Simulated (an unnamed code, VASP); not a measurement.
# Two plane-wave programs on Cl

Contents of INCAR:

```
SYSTEM = Cl
PREC = Accurate
ENCUT = 520
EDIFF = 1E-6
ISMEAR = 0
SIGMA = 0.019000000000000003
LREAL = .FALSE.
LASPH = .TRUE.
NELM = 60
ALGO = Normal
ISIF = 2
LWAVE = .FALSE.
LCHARG = .FALSE.
GGA = PE
NBANDS = 22
```

KPOINTS

```
Automatic mesh
0
G
  7 7 4
  0 0 0
```

File POSCAR:

```
Cl
1.0
    3.1450000000     -2.2500000000      0.0000000000
    3.1450000000      2.2500000000      0.0000000000
    0.0000000000      0.0000000000      8.2100000000
Cl
4
Direct
    0.3700000000      0.6300000000      0.4000000000
    0.1300000000      0.8700000000      0.9000000000
    0.6300000000      0.3700000000      0.6000000000
    0.8700000000      0.1300000000      0.1000000000
```

Contents of input.yaml:

```yaml
crystal:
  lattice:
    - [3.145, -2.25, 0.0]
    - [3.145, 2.25, 0.0]
    - [0.0, 0.0, 8.21]
  atoms:
    - { symbol: Cl, position: [0.37, 0.63, 0.4] }
    - { symbol: Cl, position: [0.13, 0.87, 0.9] }
    - { symbol: Cl, position: [0.63, 0.37, 0.6] }
    - { symbol: Cl, position: [0.87, 0.13, 0.1] }
hamiltonian:
  xc: pbe
  pseudopotentials: { kind: paw }
kpoints:
  mp_grid: { grid: [7, 7, 4] }
scf:
  occupations: { method: gaussian, width: 0.019 }
output:
  forces: true
  stress: true
  eigenvalues: true
  write_density: true
  write_potential: true
  elf: true
  volumetric_format: npy
```

Alike in both runs: task single point; functional PBE; k mesh 7 × 7 × 4; occupations gaussian, width 0.019 eV; no spin polarisation.

|  | VASP | unnamed code |
| --- | --- | --- |
| version | VASP 6.6.1 | unnamed code |
| potentials or method | VASP PAW PBE potentials, release 64 (Cl) | unnamed-code PAW |
| plane-wave cutoff (eV) | 520 | 420 |
| valence electrons in the cell | 28 | 28 |

```tsv
	VASP	unnamed code	unnamed code less VASP
gap on the k mesh at the Fermi level (eV)	2.54	2.49	-0.047
least direct gap on the mesh (eV)	2.59	2.55	-0.047
pressure (GPa)	0.3	0.7	+0.38
traceless stress, the component that is largest in VASP (GPa)	0.91	0.60	-0.312
rms of the force components (eV/Å)	0.101	0.056	-0.0444
```

Atom by atom the forces differ by 0.106 eV/Å (rms over components). The functional is the same, so the differences come from potentials, cutoffs and numerics.

Noted on the unnamed code's run: odd divisions of the mesh miss points on the zone boundary, where band edges often lie, so the gap on the mesh can be too wide.

Time and hardware:

- unnamed code: 7.9 s of wall time on 2 threads of an Intel Xeon at 2.5 GHz (Skylake/Cascade Lake), started by `dft run input.yaml --threads 2 --pin off --max-ram 5632MiB --backend cpu --events-out ev --progress --plain --runs-dir out`.

Each time is that of a single run on a shared host, so it is rough. A time includes anything else that the run computed. The unnamed code was a development build. These times show the scale of the cost.
